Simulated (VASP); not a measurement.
# BeS (F-43m) in VASP: G0W0 quasiparticle levels with PBE

Aim: the G0W0 quasiparticle levels of BeS with PBE.

Program: VASP 6.6.1. These are calculated values, not measurements. Logs are shortened: lines on timing, memory, paths and dates and some standing lists are left out, and cuts for length are marked.

### 1 The cell of the first run

It takes space group F-43m (No. 216, cubic). The conventional cell has a = 4.869 Å, b = 4.869 Å, c = 4.869 Å, α = 90.00°, β = 90.00°, γ = 90.00°. Be (site symmetry -43m) has 4 S at 2.11 Å within 2.8 Å. S (site symmetry -43m) has 4 Be at 2.11 Å within 2.8 Å.

### 2 G0W0 quasiparticle levels, PBE

POSCAR

```
BeS
1.0
    0.0000000000      2.4343066367      2.4343066367
    2.4343066367      0.0000000000      2.4343066367
    2.4343066367      2.4343066367      0.0000000000
Be S
1 1
Direct
    0.0000000000      0.0000000000      0.0000000000
    0.2500000000      0.2500000000      0.2500000000
```

INCAR.step1

```
SYSTEM = BeS
PREC = Accurate
ENCUT = 500
EDIFF = 1E-8
ISMEAR = 0
SIGMA = 0.01
LREAL = .FALSE.
LASPH = .TRUE.
NELM = 80
ALGO = Normal
LWAVE = .TRUE.
LCHARG = .FALSE.
GGA = PE
```

INCAR.step2

```
SYSTEM = BeS
PREC = Accurate
ENCUT = 500
EDIFF = 1E-8
ISMEAR = 0
SIGMA = 0.01
LREAL = .FALSE.
LASPH = .TRUE.
NELM = 1
ALGO = Exact
LWAVE = .TRUE.
LCHARG = .FALSE.
GGA = PE
NBANDS = 42
LOPTICS = .TRUE.
ISTART = 1
```

INCAR.step3

```
SYSTEM = BeS
PREC = Accurate
ENCUT = 500
EDIFF = 1E-8
ISMEAR = 0
SIGMA = 0.01
LREAL = .FALSE.
LASPH = .TRUE.
ALGO = EVGW0
LWAVE = .FALSE.
LCHARG = .FALSE.
GGA = PE
NELMGW = 1
NBANDS = 42
ENCUTGW = 150.0
NOMEGA = 96
PRECFOCK = Fast
ISTART = 1
NBANDSGW = 12
OMEGAMAX = 20
```

KPOINTS

```
Automatic mesh
0
G
  6 6 6
  0 0 0
```

Potentials or basis: VASP PAW PBE potentials, release 64 (Be_GW, S_GW).

On the command line:

```sh
$ cat potpaw_PBE.64/Be_GW/POTCAR potpaw_PBE.64/S_GW/POTCAR > POTCAR
$ cp INCAR.step1 INCAR
$ mpirun -np 1 vasp_std > vasp.out
$ cp INCAR.step2 INCAR
$ mpirun -np 1 vasp_std > vasp.out
$ cp INCAR.step3 INCAR
$ mpirun -np 1 vasp_std > vasp.out
```

OUTCAR:

```text
SYSTEM = BeS
   PREC = Accurate
   ENCUT = 500
   EDIFF = 1E-8
   ISMEAR = 0
   LREAL = .FALSE.
   LASPH = .TRUE.
   GGA = PE
   NELMGW = 1
   ENCUTGW = 150.0
   PRECFOCK = Fast
   ISTART = 1

 ion  position               nearest neighbor table
   1  0.000  0.000  0.000-   2 2.11   2 2.11   2 2.11   2 2.11
   2  0.250  0.250  0.250-   1 2.11   1 2.11   1 2.11   1 2.11

  LATTYP: Found a face centered cubic cell.
 ALAT       =     4.8686132734

  Lattice vectors:

 A1 = (   0.0000000000,   2.4343066367,   2.4343066367)
 A2 = (   2.4343066367,   0.0000000000,   2.4343066367)
 A3 = (   2.4343066367,   2.4343066367,   0.0000000000)

Analysis of symmetry for initial positions (statically):
=====================================================================
 Subroutine PRICEL returns:
 Original cell was already a primitive cell.

 Routine SETGRP: Setting up the symmetry group for a
 face centered cubic supercell.

 Subroutine GETGRP returns: Found 24 space group operations
 (whereof 24 operations were pure point group operations)
 out of a pool of 48 trial point group operations.

The static configuration has the point symmetry T_d .

Analysis of symmetry for dynamics (positions and initial velocities):
=====================================================================
 Subroutine PRICEL returns:
 Original cell was already a primitive cell.

 Routine SETGRP: Setting up the symmetry group for a
 face centered cubic supercell.

 Subroutine GETGRP returns: Found 24 space group operations
 (whereof 24 operations were pure point group operations)
 out of a pool of 48 trial point group operations.

The dynamic configuration has the point symmetry T_d .

 Subroutine INISYM returns: Found 24 space group operations
 (whereof 24 operations are pure point group operations),
 and found     1 'primitive' translations

----------------------------------------------------------------------------------------

                                     Primitive cell

  volume of cell :      28.8507

  direct lattice vectors                    reciprocal lattice vectors
     0.000000000  2.434306637  2.434306637    -0.205397296  0.205397296  0.205397296
     2.434306637  0.000000000  2.434306637     0.205397296 -0.205397296  0.205397296
     2.434306637  2.434306637  0.000000000     0.205397296  0.205397296 -0.205397296

  length of vectors
     3.442629461  3.442629461  3.442629461     0.355758552  0.355758552  0.355758552

  position of ions in fractional coordinates (direct lattice)
     0.000000000  0.000000000  0.000000000
     0.250000000  0.250000000  0.250000000

  ion indices of the primitive-cell ions
   primitive index   ion index
                 1           1
                 2           2

----------------------------------------------------------------------------------------

 KPOINTS: Automatic mesh

Automatic generation of k-mesh.
 Grid dimensions read from file:
 generate k-points for:    6    6    6

 Generating k-lattice:

  Cartesian coordinates                     Fractional coordinates (reciprocal lattice)
    -0.034232883  0.034232883  0.034232883     0.166666667  0.000000000  0.000000000
     0.034232883 -0.034232883  0.034232883     0.000000000  0.166666667  0.000000000
     0.034232883  0.034232883 -0.034232883     0.000000000  0.000000000  0.166666667

  Length of vectors
     0.059293092  0.059293092  0.059293092

  Shift w.r.t. Gamma in fractional coordinates (k-lattice)
     0.000000000  0.000000000  0.000000000

 Subroutine IBZKPT returns following result:
 ===========================================

 Found     16 irreducible k-points:

 Following reciprocal coordinates:
            Coordinates               Weight
  0.000000  0.000000  0.000000      1.000000
  0.166667  0.000000  0.000000      8.000000
  0.333333  0.000000  0.000000      8.000000
  0.500000  0.000000  0.000000      4.000000
  0.166667  0.166667  0.000000      6.000000
  0.333333  0.166667  0.000000     24.000000
[... 8 lines left out ...]
 -0.333333  0.333333  0.166667     24.000000
 -0.333333  0.500000  0.166667     12.000000
   k-points           NKPTS =     16   k-points in BZ     NKDIM =    216   number of bands    NBANDS=     42
   number of dos      NEDOS =    301   number of ions     NIONS =      2
   total plane-waves  NPLWV =  21952
   dimension x,y,z NGX =    28 NGY =   28 NGZ =   28
   dimension x,y,z NGXF=    56 NGYF=   56 NGZF=   56
   ions per type =               1   1
   NGX,Y,Z   is equivalent  to a cutoff of  13.52, 13.52, 13.52 a.u.
   NGXF,Y,Z  is equivalent  to a cutoff of  27.04, 27.04, 27.04 a.u.
 SYSTEM =  BeS
   PREC   = accura    normal or accurate (medium, high low for compatibility)
   ISTART =      1    job   : 0-new  1-cont  2-samecut
   ICHARG =      0    charge: 1-file 2-atom 10-const
   ISPIN  =      1    spin polarized calculation?
   LNONCOLLINEAR =      F non collinear calculations
   LSORBIT =      F    spin-orbit coupling
   LASPH  =      T    aspherical Exc in radial PAW
   ENCUT  =  500.0 eV  36.75 Ry    6.06 a.u.   6.28  6.28  6.28*2*pi/ulx,y,z
   NELM   =     60;   NELMIN=  2; NELMDL=  0     # of ELM steps
   EDIFF  = 0.1E-07   stopping-criterion for ELM
   LREAL  =      F    real-space projection
   EDIFFG = 0.1E-06   stopping-criterion for IOM
   NSW    =      0    number of steps for IOM
   IBRION =     -1    ionic relax: 0-MD 1-quasi-New 2-CG
   NFREE  =      0    steps in history (QN), initial steepest desc. (CG)
   ISIF   =      0    stress and relaxation
   ISYM   =      3    0-nonsym 1-usesym 2-fastsym
   POTIM  = 0.5000    time-step for ionic-motion
   TEBEG  =    0.0;   TEEND  =   0.0 temperature during run
   PSTRESS=    0.0 pullay stress
   NELECT =       8.0000    total number of electrons
   NUPDOWN=      -1.0000    fix difference up-down
   EMIN   =  10.00;   EMAX   =-10.00  energy-range for DOS
   EFERMI =   0.00;   METHOD = LEGACY
   ISMEAR =     0;   SIGMA  =   0.01  broadening in eV -4-tet -1-fermi 0-gaus
   EFERMI_NEDOS =   21; number of points for ismear=-14 and -15
   IALGO  =     38    algorithm
   IMIX   =      4    mixing-type and parameters
     AMIX     =   0.40;   BMIX     =  1.00
     AMIX_MAG =   1.60;   BMIX_MAG =  1.00
  volume/ion in A,a.u.               =      14.43        97.35
  Fermi-wavevector in a.u.,A,eV,Ry     =   1.067545  2.017368 15.505913  1.139652
  Thomas-Fermi vector in A             =   2.203165
   LORBIT       =      0    0 simple, 1 ext, 2 COOP (PROOUT), +10 PAW based schemes
   GGA     = PE    functional components
   LHFCALC =     T    Hartree Fock is set to
   PRECFOCK=fast      Normal, Fast or Accurate (Low or Medium for compatibility)
   ENCUT4O =  -1.0   cutoff for four orbital integrals eV
   NKREDX  =     1    reduce k-point grid by
   NKREDY  =     1    reduce k-point grid by
   NKREDZ  =     1    reduce k-point grid by
   AEXX    =    1.0000 exact exchange contribution
   HFSCREEN=    0.0000 screening length (either q_TF or 0.3 A-1)
   HFSCREENC=   0.0000 screening length for correlation (either q_TF or 0.3 A-1)
   ENCUTFOCK=  -1.0 apply spherical cutoff to Coloumb kernel
   IVDW    =     0    specifies the selected vdW correction
   LEPSILON=     F    determine dielectric tensor
   LRPA    =     F    only Hartree local field effects (RPA)
   LRPAFORCE           =     F    calculate RPA forces
   ENCUTGW             = 150.0    cutoff for response function in eV
   ENCUTGWSOFT         = 120.0    soft cutoff for Coulomb kernel in GW response function in eV
   ENCUTLF             =  -1.0    cutoff for local field effects
   NELMGW              =     1    number of iterations in solving QP/BSE equation
   NELMHF              =     1    number of iterations in the inner HF iteration
   NKREDLFX            =     1    NKREDLFY  =   1   NKREDLFZ  =   1
 non-spin polarized calculation
 Gauss-broadening in eV      SIGMA  =   0.01
  energy-cutoff  :      500.00
  volume of cell :       28.85
 maximum number of plane-waves:       754
 NGX is ok and might be reduce to    28
  NGX = 16; NGY = 16; NGZ = 16
   NGX = 13   NGY = 13   NGZ = 13
 maximum number of plane-waves:       129

 QP shifts <psi_nk| G(iteration)W_0 |psi_nk>: iteration 1
 for sc-GW calculations column KS-energies equals QP-energies in previous step
 and V_xc(KS)=  KS-energies - (<T + V_ion + V_H > + <T+V_H+V_ion>^1  + <V_x>^1)

 k-point   1 :       0.0000    0.0000    0.0000
  band No.  KS-energies  QP-energies   sigma(KS)   V_xc(KS)     V^pw_x(r,r')   Z            occupation Imag(sigma)

      1      -9.9430     -10.6632     -13.7992     -12.7998     -21.3238       0.7206       2.0000       1.4584
      2       3.6778       3.0148     -14.5395     -13.7009     -16.4466       0.7906       2.0000       0.0350
      3       3.6778       3.0148     -14.5395     -13.7009     -16.4466       0.7906       2.0000       0.0350
      4       3.6778       3.0148     -14.5395     -13.7009     -16.4466       0.7906       2.0000       0.0350
      5       9.3305      10.3206      -9.2869     -10.5231      -5.2873       0.8009       0.0000      -0.0516
      6       9.3305      10.3206      -9.2869     -10.5231      -5.2873       0.8009       0.0000      -0.0516
      7       9.3305      10.3206      -9.2869     -10.5231      -5.2873       0.8009       0.0000      -0.0516
      8       9.4633      10.1493      -9.5668     -10.4243      -5.3591       0.8000       0.0000      -0.0557
      9      16.3018      17.4267      -9.9737     -11.4373      -4.9615       0.7685       0.0000      -0.1631
     10      16.3018      17.4267      -9.9737     -11.4373      -4.9615       0.7685       0.0000      -0.1631
     11      18.4759      18.6840      -8.2625      -8.5390      -2.3399       0.7527       0.0000      -0.3951
     12      20.1641      20.5311      -8.2160      -8.6875      -2.2634       0.7783       0.0000      -0.5230

 k-point   2 :       0.1667    0.0000    0.0000
  band No.  KS-energies  QP-energies   sigma(KS)   V_xc(KS)     V^pw_x(r,r')   Z            occupation Imag(sigma)
[... 225 lines left out ...]
      1      -7.7927      -8.2855     -14.5874     -13.9095     -21.5603       0.7270       2.0000       1.0057
      2      -0.8714      -1.9221     -13.2192     -11.8066     -16.5502       0.7437       2.0000       0.0848
      3       0.3067      -0.6388     -13.3052     -12.0648     -16.1133       0.7622       2.0000       0.0632
      4       0.5350      -0.3661     -13.0446     -11.8710     -15.6642       0.7678       2.0000       0.0582
      5       8.8194       9.4753      -9.1710      -9.9830      -5.3181       0.8078       0.0000      -0.0510
      6      10.3141      11.1638      -9.3399     -10.4029      -5.2079       0.7993       0.0000      -0.0573
      7      13.6230      14.5539      -9.5434     -10.7652      -4.4008       0.7620       0.0000      -0.1121
      8      14.0464      15.1196     -10.0860     -11.5035      -4.9587       0.7571       0.0000      -0.1123
      9      17.8920      19.0818     -10.2810     -11.8662      -4.4992       0.7506       0.0000      -0.3175
     10      18.0339      18.8827     -10.3444     -11.4925      -4.2236       0.7392       0.0000      -0.3767
     11      20.3550      21.5441     -10.1906     -11.7612      -4.0133       0.7571       0.0000      -0.5214
     12      21.8734      22.6502      -9.8596     -10.8458      -3.6642       0.7878       0.0000      -0.7804
```

Wall time 91 s (1 thread of Intel Xeon 6975P-C (Granite Rapids), shared host); peak memory 0.35 GiB.

Results:

| Quantity | Value |
| --- | --- |
| Quasiparticle gap | 4.33 eV |
| Least direct quasiparticle gap | 7.15 eV |
| Band gap of the starting levels on the mesh | 3.13 eV |
| Least direct gap of the starting levels on the mesh | 5.65 eV |

Caveat: the k points lie up to 0.37 Å⁻¹ apart; bands, screening cutoff and mesh are small and nothing is extrapolated, so the quasiparticle values aren't converged.
